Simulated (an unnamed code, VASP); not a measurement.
# K in VASP and in the unnamed code

```
CELL_PARAMETERS angstrom
2.46311 -4.05301 0.00000
2.11631 3.84412 0.00000
0.00000 0.00000 8.18176
ATOMIC_POSITIONS crystal
K 0.87572 0.18449 0.25000
K 0.12428 0.81551 0.75000
```

Alike in both runs: task single point; functional PBEsol; k mesh 10 × 10 × 6; occupations gaussian, width 0.1 eV; no spin polarisation.

```csv
,VASP,unnamed code
version,VASP 6.6.1,unnamed code
potentials or method,"VASP PAW PBE potentials, release 64 (K_sv), cutoff 520 eV","scalar-relativistic, plane waves, PAW"
valence electrons in the cell,18,18
```

|  | VASP | unnamed code | unnamed code less VASP |
| --- | --- | --- | --- |
| gap on the k mesh at the Fermi level (eV) | none | none | - |
| pressure (GPa) | -0.1 | -0.1 | +0.01 |
| traceless stress, the component that is largest in VASP (GPa) | -0.35 | -0.35 | 0.000 |
| rms of the force components (eV/Å) | 0.014 | 0.014 | 0.0000 |

VASP's potentials were made for PBE, not for PBEsol. Atom by atom the forces differ by 0.000 eV/Å (rms over components). A gap of «none» marks a metal or a gap that the smearing closes. The functional is the same, so the differences come from potentials, cutoffs and numerics.

Time and hardware:

|  | VASP | unnamed code |
| --- | --- | --- |
| wall time | not given | 14 s |
| run on | 1 core | 1 thread |
| processor | Intel Xeon 8259CL | not recorded |
| launch command | `mpirun -np 1 vasp_std > vasp.out` | `dft run input.yaml --threads 1 --pin off --max-ram 1331MiB --backend cpu --events-out ev --progress --plain --runs-dir out` |

Each time is that of a single run on a host shared with other jobs, which can slow it. A run may also have computed things that aren't shown. The unnamed code was a development build. These times show the scale of the cost.
